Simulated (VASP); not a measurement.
# Sr2Mg (P6_3/mmc) in VASP: notebook

The runs below take Sr2Mg through single point, with LDA.

Program: VASP 6.6.1. These are calculated values, not measurements. Logs are shortened: lines on timing, memory, paths and dates and some standing lists are left out, and cuts for length are marked.

### Step 1. The cell of the first run

The structure is hexagonal, space group P6_3/mmc (No. 194). Conventional cell: a = 4.255 Å, b = 4.255 Å, c = 17.392 Å, α = 90.00°, β = 90.00°, γ = 120.00°. Within 4.7 Å of Sr (site symmetry 3m) lie 3 Mg at 3.58 Å and 9 Sr at 4.26 Å. Within 4.7 Å of Mg (site symmetry -6m2) lie 6 Sr at 3.58 Å and 6 Mg at 4.26 Å.

### Step 2. Single point, LDA

Input file INCAR:

```
  PREC = Accurate
  ENCUT = 600
  EDIFF = 1E-6
  ISMEAR = -1
  SIGMA = 0.1
  LREAL = F
  LASPH = T
  NELM = 120
  ALGO = Normal
  ISIF = 2
  LWAVE = F
  LCHARG = T
  GGA = CA
  LELF = T
  LVHAR = T
  NBANDS = 31
  GGA_COMPAT = F
```

Input file KPOINTS:

```
regular mesh
0
Gamma
  2 2 1
```

Input file POSCAR:

```
Sr2Mg
1.0
    4.2550600000      0.0000000000      0.0000000000
   -2.1275300000      3.6849900546      0.0000000000
    0.0000000000      0.0000000000     17.3922670000
Sr Mg
4 2
Direct
    0.6666666667      0.3333333333      0.4000390000
    0.3333333333      0.6666666667      0.5999610000
    0.3333333333      0.6666666667      0.9000390000
    0.6666666667      0.3333333333      0.0999610000
    0.3333333333      0.6666666667      0.2500000000
    0.6666666667      0.3333333333      0.7500000000
```

Potentials or basis: VASP PAW LDA potentials, release 64 (Sr_sv, Mg).

On the command line:

```
$ cat potpaw_LDA.64/Sr_sv/POTCAR potpaw_LDA.64/Mg/POTCAR > POTCAR
$ mpirun -np 1 vasp_std > vasp.out
```

OUTCAR:

```text
PREC = Accurate
   ENCUT = 600
   EDIFF = 1E-6
   ISMEAR = -1
   LREAL = F
   LASPH = T
   NELM = 120
   ISIF = 2
   GGA = CA

 ion  position               nearest neighbor table
   1  0.667  0.333  0.400-   5 3.58   5 3.58   5 3.58   2 4.26   2 4.26   2 4.26
   2  0.333  0.667  0.600-   6 3.58   6 3.58   6 3.58   1 4.26   1 4.26   1 4.26
   3  0.333  0.667  0.900-   6 3.58   6 3.58   6 3.58   4 4.26   4 4.26   4 4.26
   4  0.667  0.333  0.100-   5 3.58   5 3.58   5 3.58   3 4.26   3 4.26   3 4.26
   5  0.333  0.667  0.250-   1 3.58   4 3.58   1 3.58   4 3.58   1 3.58   4 3.58
   6  0.667  0.333  0.750-   2 3.58   3 3.58   2 3.58   3 3.58   2 3.58   3 3.58

  LATTYP: Found a hexagonal cell.
 ALAT       =     4.2550600000
 C/A-ratio  =     4.0874316696

  Lattice vectors:

 A1 = (   4.2550600000,   0.0000000000,   0.0000000000)
 A2 = (  -2.1275300000,   3.6849900546,   0.0000000000)
 A3 = (   0.0000000000,   0.0000000000,  17.3922670000)

Analysis of symmetry for initial positions (statically):
=====================================================================
 Subroutine PRICEL returns:
 Original cell was already a primitive cell.

 Routine SETGRP: Setting up the symmetry group for a
 hexagonal supercell.

 Subroutine GETGRP returns: Found 24 space group operations
 (whereof 12 operations were pure point group operations)
 out of a pool of 24 trial point group operations.

The static configuration has the point symmetry D_3d.
 The point group associated with its full space group is D_6h.

Analysis of symmetry for dynamics (positions and initial velocities):
=====================================================================
 Subroutine PRICEL returns:
 Original cell was already a primitive cell.

 Routine SETGRP: Setting up the symmetry group for a
 hexagonal supercell.

 Subroutine GETGRP returns: Found 24 space group operations
 (whereof 12 operations were pure point group operations)
 out of a pool of 24 trial point group operations.

The dynamic configuration has the point symmetry D_3d.
 The point group associated with its full space group is D_6h.

 Subroutine INISYM returns: Found 24 space group operations
 (whereof 12 operations are pure point group operations),
 and found     1 'primitive' translations

----------------------------------------------------------------------------------------

                                     Primitive cell

  volume of cell :     272.7082

  direct lattice vectors                    reciprocal lattice vectors
     4.255060000  0.000000000  0.000000000     0.235014312  0.135685577  0.000000000
    -2.127530000  3.684990055  0.000000000     0.000000000  0.271371153  0.000000000
     0.000000000  0.000000000 17.392267000     0.000000000  0.000000000  0.057496817

  length of vectors
     4.255060000  4.255060000 17.392267000     0.271371153  0.271371153  0.057496817

  position of ions in fractional coordinates (direct lattice)
     0.666666667  0.333333333  0.400039000
     0.333333333  0.666666667  0.599961000
     0.333333333  0.666666667  0.900039000
     0.666666667  0.333333333  0.099961000
     0.333333333  0.666666667  0.250000000
     0.666666667  0.333333333  0.750000000

  ion indices of the primitive-cell ions
   primitive index   ion index
                 1           1
                 2           2
                 3           3
                 4           4
                 5           5
                 6           6

----------------------------------------------------------------------------------------

 KPOINTS: regular mesh

Automatic generation of k-mesh.
 Grid dimensions read from file:
 generate k-points for:    2    2    1

 Generating k-lattice:

  Cartesian coordinates                     Fractional coordinates (reciprocal lattice)
     0.117507156  0.067842788  0.000000000     0.500000000  0.000000000  0.000000000
     0.000000000  0.135685577  0.000000000     0.000000000  0.500000000  0.000000000
     0.000000000  0.000000000  0.057496817     0.000000000  0.000000000  1.000000000

  Length of vectors
     0.135685577  0.135685577  0.057496817

  Shift w.r.t. Gamma in fractional coordinates (k-lattice)
     0.000000000  0.000000000  0.000000000

 Subroutine IBZKPT returns following result:
 ===========================================

 Found      2 irreducible k-points:

 Following reciprocal coordinates:
            Coordinates               Weight
  0.000000  0.000000  0.000000      1.000000
  0.500000  0.000000  0.000000      3.000000
   k-points           NKPTS =      2   k-points in BZ     NKDIM =      2   number of bands    NBANDS=     31
   number of dos      NEDOS =    301   number of ions     NIONS =      6
   total plane-waves  NPLWV = 181440
   dimension x,y,z NGX =    36 NGY =   36 NGZ =  140
   dimension x,y,z NGXF=    72 NGYF=   72 NGZF=  280
   ions per type =               4   2
   NGX,Y,Z   is equivalent  to a cutoff of  14.07, 14.07, 13.38 a.u.
   NGXF,Y,Z  is equivalent  to a cutoff of  28.13, 28.13, 26.76 a.u.
 SYSTEM =  unknown system
   PREC   = accura    normal or accurate (medium, high low for compatibility)
   ISTART =      0    job   : 0-new  1-cont  2-samecut
   ICHARG =      2    charge: 1-file 2-atom 10-const
   ISPIN  =      1    spin polarized calculation?
   LNONCOLLINEAR =      F non collinear calculations
   LSORBIT =      F    spin-orbit coupling
   LASPH  =      T    aspherical Exc in radial PAW
   ENCUT  =  600.0 eV  44.10 Ry    6.64 a.u.   8.50  8.50 34.74*2*pi/ulx,y,z
   NELM   =    120;   NELMIN=  2; NELMDL= -5     # of ELM steps
   EDIFF  = 0.1E-05   stopping-criterion for ELM
   LREAL  =      F    real-space projection
   EDIFFG = 0.1E-04   stopping-criterion for IOM
   NSW    =      0    number of steps for IOM
   IBRION =     -1    ionic relax: 0-MD 1-quasi-New 2-CG
   NFREE  =      0    steps in history (QN), initial steepest desc. (CG)
   ISIF   =      2    stress and relaxation
   ISYM   =      2    0-nonsym 1-usesym 2-fastsym
   POTIM  = 0.5000    time-step for ionic-motion
   TEBEG  =    0.0;   TEEND  =   0.0 temperature during run
   PSTRESS=    0.0 pullay stress
   NELECT =      44.0000    total number of electrons
   NUPDOWN=      -1.0000    fix difference up-down
   EMIN   =  10.00;   EMAX   =-10.00  energy-range for DOS
   EFERMI =   0.00;   METHOD = LEGACY
   ISMEAR =    -1;   SIGMA  =   0.10  broadening in eV -4-tet -1-fermi 0-gaus
   EFERMI_NEDOS =   21; number of points for ismear=-14 and -15
   IALGO  =     38    algorithm
   IMIX   =      4    mixing-type and parameters
     AMIX     =   0.40;   BMIX     =  1.00
     AMIX_MAG =   1.60;   BMIX_MAG =  1.00
  volume/ion in A,a.u.               =      45.45       306.72
  Fermi-wavevector in a.u.,A,eV,Ry     =   0.891237  1.684193 10.807143  0.794303
  Thomas-Fermi vector in A             =   2.013031
   LORBIT       =      0    0 simple, 1 ext, 2 COOP (PROOUT), +10 PAW based schemes
   GGA     = CA    functional components
   LHFCALC =     F    Hartree Fock is set to
   AEXX    =    0.0000 exact exchange contribution
   IVDW    =     0    specifies the selected vdW correction
   LEPSILON=     F    determine dielectric tensor
   LRPA    =     F    only Hartree local field effects (RPA)
 non-spin polarized calculation
  energy-cutoff  :      600.00
  volume of cell :      272.71
 maximum number of plane-waves:      9147
 NGX is ok and might be reduce to    36

 number of electron      44.0000001 magnetization

 Free energy of the ion-electron system (eV)
  ---------------------------------------------------
  ext. energy  EPLUGINS =         0.00000000
  ---------------------------------------------------
  free energy    TOTEN  =       -11.57614417 eV

  energy without entropy =      -11.47660346  energy(sigma->0) =      -11.52637381

 E-fermi :   1.1080     XC(G=0):  -7.6802

 val. band max:        0.8931290143   @ k =   0.0000   0.0000   0.0000
 cond. band min:       1.3738531332   @ k =   0.5000   0.0000   0.0000
 fundamental gap:      0.4807241188
 Fermi energy:         1.1079839812

 k-point     1 :       0.0000    0.0000    0.0000
  band No.  band energies     occupation
      1     -34.8941      2.00000
      2     -34.8940      2.00000
      3     -34.8864      2.00000
      4     -34.8862      2.00000
      5     -17.0723      2.00000
      6     -17.0643      2.00000
      7     -16.9658      2.00000
      8     -16.9575      2.00000
      9     -16.8985      2.00000
     10     -16.8985      2.00000
     11     -16.8981      2.00000
     12     -16.8981      2.00000
     13     -16.8838      2.00000
     14     -16.8838      2.00000
     15     -16.8834      2.00000
     16     -16.8834      2.00000
     17      -2.9236      2.00000
     18      -2.5959      2.00000
     19      -1.8674      2.00000
     20      -0.6812      2.00000
     21      -0.4738      2.00000
     22       0.8931      1.79107
     23       1.9316      0.00053
     24       2.8178      0.00000
     25       3.3250      0.00000
     26       3.5442      0.00000
     27       3.5443      0.00000
     28       3.6734      0.00000
     29       3.6753      0.00000
     30       3.7698      0.00000
     31       3.7789      0.00000

 k-point     2 :       0.5000    0.0000    0.0000
  band No.  band energies     occupation
      1     -34.8813      2.00000
      2     -34.8812      2.00000
      3     -34.8788      2.00000
      4     -34.8787      2.00000
      5     -17.0713      2.00000
      6     -17.0697      2.00000
      7     -17.0618      2.00000
      8     -17.0596      2.00000
      9     -16.9952      2.00000
     10     -16.9898      2.00000
     11     -16.9678      2.00000
     12     -16.9617      2.00000
     13     -16.9422      2.00000
     14     -16.9418      2.00000
     15     -16.9179      2.00000
     16     -16.9175      2.00000
     17      -0.6134      2.00000
     18      -0.5800      2.00000
     19       0.0928      1.99992
     20       0.3251      1.99920
     21       0.5406      1.99316
     22       0.8037      1.90895
     23       1.3739      0.13091
     24       1.5095      0.03545
     25       1.8767      0.00092
     26       1.9371      0.00050
     27       1.9567      0.00041
     28       2.1887      0.00004
     29       2.8369      0.00000
     30       2.8961      0.00000
     31       3.4529      0.00000

------------------------ aborting loop because EDIFF is reached ----------------------------------------

  FORCE on cell =-STRESS in cart. coord.  units (eV):
  Direction    XX          YY          ZZ          XY          YZ          ZX
  --------------------------------------------------------------------------------------
  -------------------------------------------------------------------------------------
  Total       -4.6612215     -4.6612215     -5.5405668      0.0000000      0.0000000     -0.0000000
  in kB      -27.3849605    -27.3849605    -32.5511677      0.0000000      0.0000000     -0.0000000
  external PRESSURE =     -29.1070296 kB  Pullay stress =       0.0000000 kB

 VOLUME and BASIS-vectors are now :
 -----------------------------------------------------------------------------
  energy-cutoff  :      600.00
  volume of cell :      272.71
      direct lattice vectors                 reciprocal lattice vectors
     4.255060000  0.000000000  0.000000000     0.235014312  0.135685577  0.000000000
    -2.127530000  3.684990055  0.000000000     0.000000000  0.271371153  0.000000000
     0.000000000  0.000000000 17.392267000     0.000000000  0.000000000  0.057496817

 POSITION                                       TOTAL-FORCE (eV/Angst)
 -----------------------------------------------------------------------------------
      2.12753      1.22833      6.95759         0.000000      0.000000     -0.086587
     -0.00000      2.45666     10.43468        -0.000000     -0.000000      0.086587
     -0.00000      2.45666     15.65372         0.000000     -0.000000     -0.086587
      2.12753      1.22833      1.73855        -0.000000     -0.000000      0.086587
     -0.00000      2.45666      4.34807        -0.000000     -0.000000      0.000000
      2.12753      1.22833     13.04420        -0.000000     -0.000000      0.000000
 -----------------------------------------------------------------------------------
    total drift:                               -0.000000      0.000000     -0.000000

  FREE ENERGIE OF THE ION-ELECTRON SYSTEM (eV)
  ---------------------------------------------------
  free  energy   TOTEN  =       -11.5761441663 eV

  energy  without entropy=      -11.4766034572  energy(sigma->0) =      -11.52637381
```

Run time: 28 s. Hardware: 1 thread of Intel Xeon (Emerald Rapids), shared host; peak memory 0.32 GiB.

Results:

```
Free energy            : -11.5761 eV
Pressure               : -2.9 GPa
Largest force          : 0.087 eV/Å
Band gap on the k mesh : 0.48 eV (least direct gap 0.57 eV)
```

Forces in eV/Å, atoms in the order of the input:
```
Sr   0.000  0.000 -0.087
Sr   0.000  0.000  0.087
Sr   0.000  0.000 -0.087
Sr   0.000  0.000  0.087
Mg   0.000  0.000  0.000
Mg   0.000  0.000  0.000
```

Caveat: the k points lie up to 0.85 Å⁻¹ apart, too coarse for converged energies, forces and pressures. A k mesh can miss the band edges.

(Part 1 of 2 ends here.)

The gap in the log of VASP goes by the Fermi energy; the results here count the filled bands.